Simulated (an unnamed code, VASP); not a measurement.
WO in VASP and in the unnamed code

```xyz
2
Lattice="0.0000 2.3000 2.3000 2.3000 0.0000 2.3000 2.3000 2.3000 0.0000" Properties=species:S:1:pos:R:3 pbc="T T T"
W     0.0000    0.0000    0.0000
O     1.0681    1.0681    1.0681
```

Alike in both runs: task single point; functional PBE; k mesh 3 × 3 × 3; occupations fermi-dirac, width 0.05 eV; no spin polarisation.

|  | VASP | unnamed code |
| --- | --- | --- |
| version | VASP 6.6.1 | unnamed-code development build |
| potentials or method | VASP PAW PBE potentials, release 64 (W_sv, O), cutoff 600 eV | all-electron full-potential LAPW, scalar-relativistic |

```tsv
	VASP	unnamed code	unnamed code less VASP
pressure (GPa)	24.9	22.8	-2.14
traceless stress, the component that is largest in VASP (GPa)	18.80	18.05	-0.743
rms of the force components (eV/Å)	0.456	0.367	-0.0895
```

Atom by atom the forces differ by 0.090 eV/Å (rms over components). The unnamed code ran all-electron here, and VASP with PAW potentials.

The k mesh is coarse, so the values compare programs but aren't converged. Spin-orbit coupling is off throughout.
